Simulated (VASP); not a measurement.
Crystal: TiB.

```
Ti B
1.0
     2.52421    0.00000    0.00000
    -1.26210    2.18603    0.00000
     0.00000    0.00000    4.01813
Ti B
1 1
Direct
  0.00000 0.00000 0.50000
  0.00000 0.00000 0.00000
```

The cell was generated, and may not be a known phase.

| Quantity | Value |
| --- | --- |
| Program | VASP 6.6.1 |
| Task | relaxation of cell and atoms |
| Functional | PBE |
| Potentials or basis | VASP PAW PBE potentials, release 64 (Ti_sv, B) |
| Cutoff | 500 eV |
| k mesh | 6 × 6 × 4 |
| Occupations | gaussian, width 0.1 eV |
| Spin | no spin polarisation |

At the start: pressure 35.4 GPa; volume 11.09 Å³/atom.

Problem. Where does the relaxation end?

Solution. Over 9 steps the energy falls by 330.6 meV/atom and the volume is 13.70 Å³/atom (+23.6 %); space group P6/mmm (No. 191, to 0.1 Å) before and after.

Step by step:
```tsv
step	energy change (eV)	largest force (eV/Å)	pressure (GPa)	volume (Å³)
1	0.0000	0.0000	35.41	22.17
2	-0.2761	0.0000	-11.17	30.66
3	-0.6320	0.0000	2.55	26.37
4	-0.6324	0.0000	3.08	26.27
5	-0.6323	0.0000	3.52	26.18
6	-0.6602	0.0000	0.36	27.26
7	-0.6611	0.0000	-0.27	27.50
8	-0.6611	0.0000	-0.21	27.48
9	-0.6611	0.0000	0.18	27.40
```

Final structure:
```cif
data_structure
_symmetry_space_group_name_H-M 'P 1'
_symmetry_Int_Tables_number 1
_cell_length_a 2.6541
_cell_length_b 2.6541
_cell_length_c 4.4910
_cell_angle_alpha 90.000
_cell_angle_beta 90.000
_cell_angle_gamma 120.000
_cell_volume 27.40
loop_
_atom_site_label
_atom_site_type_symbol
_atom_site_fract_x
_atom_site_fract_y
_atom_site_fract_z
_atom_site_occupancy
Ti1 Ti 0.00000 0.00000 0.50000 1
B1 B 0.00000 0.00000 0.00000 1
```

Caveat: the k points lie up to 0.46 Å⁻¹ apart in the final cell, too coarse for converged energies and pressures of a metal; the volume moved by over 15 % at a fixed basis, so the end points are rough; an odd number of electrons without spin polarisation forces a metal; a magnetic or distorted state may lie lower.

Run time: the PBE cell relaxation behind this (2 atoms in its input) took 53 s on one MPI rank of Intel Xeon 8481C. Command: `mpirun -np 1 vasp_std > vasp.out`. The host was shared, so the time is rough.
